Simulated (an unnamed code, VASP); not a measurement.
## Two plane-wave programs on TiSi

```
CELL_PARAMETERS angstrom
0.00000 2.35440 2.35440
2.35440 0.00000 2.35440
2.35440 2.35440 0.00000
ATOMIC_POSITIONS crystal
Ti 0.00000 0.00000 0.00000
Si 0.50000 0.50000 0.50000
```

Alike in both runs: task relaxation of cell and atoms; functional PBEsol; k mesh 8 × 8 × 8; occupations gaussian, width 0.1 eV; no spin polarisation.

|  | VASP | unnamed code |
| --- | --- | --- |
| version | VASP 6.6.1 | unnamed code |
| potentials or method | VASP PAW PBE potentials, release 64 (Ti_sv, Si), cutoff 600 eV | scalar-relativistic, plane waves, PAW |
| valence electrons in the cell | 16 | 16 |

The unnamed code gave:

```
gap on the k mesh at the Fermi level, each at its own relaxed structure (eV) : none
relaxed volume (Å³/atom)                                                     : 15.94
relaxed length of the cell vector where the two differ most in proportion (Å)              : 3.559
```

Question: Which values does VASP return?

Answer: gap on the k mesh at the Fermi level, each at its own relaxed structure (eV): none; relaxed volume (Å³/atom): 16.00; relaxed length of the cell vector where the two differ most in proportion (Å): 3.563.

VASP's potentials were made for PBE, not for PBEsol. A gap of «none» marks a metal or a gap that the smearing closes.

Noted on VASP's run: the volume moved by over 15 %.

Time and hardware:

- unnamed code: 3.3 s of wall time on 1 thread of an Intel Xeon Platinum 8488C (Sapphire Rapids), started by `dft run input.yaml --threads 1 --pin off --max-ram 2560MiB --backend cpu --events-out ev --progress --plain --runs-dir out`.

Each run was timed once on a shared host, so it is rough. The unnamed code's time covers its whole relaxation, of 5 steps. The unnamed code was a development build. These times show the scale of the cost.
